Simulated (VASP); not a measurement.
Ac2Se, 3 atoms in the cell. Symmetry: P-3m1, No. 164, trigonal system. The conventional cell has a = 4.199 Å, b = 4.199 Å, c = 7.317 Å, α = 90.00°, β = 90.00°, γ = 120.00°. Within 4.2 Å of Ac (site symmetry 3m) lie 3 Se at 3.11 Å and 9 Ac at 4.19 to 4.20 Å. Within 4.2 Å of Se (site symmetry -3m) lie 6 Ac at 3.11 Å and 6 Se at 4.20 Å. 

* Program: VASP 6.6.1
* Task: single point
* Functional: PBEsol
* Potentials or basis: VASP PAW PBE potentials, release 64 (Ac, Se)
* Cutoff: 520 eV
* k mesh: 8 × 8 × 4
* Occupations: gaussian, width 0.05 eV
* Spin: no spin polarisation
* Dipole correction: no
* Further INCAR settings: ALGO = Normal; EDIFF = 1e-07; NBANDS = 21

Potentials or basis: VASP PAW PBE potentials, release 64 (Ac, Se).

Run with:

```sh
$ cat potpaw_PBE.64/Ac/POTCAR potpaw_PBE.64/Se/POTCAR > POTCAR
$ mpirun -np 1 vasp_std > vasp.out
```

Hardware: 1 thread of Intel(R) Xeon(R) Platinum 8559C (Emerald Rapids), on a shared host.

Task: Estimate the wall time of this run.

Result: Wall time 48 s on 1 thread of Intel(R) Xeon(R) Platinum 8559C (Emerald Rapids), on a shared host, peak memory 0.28 GiB. Counts: scf iterations 14, k points 35.
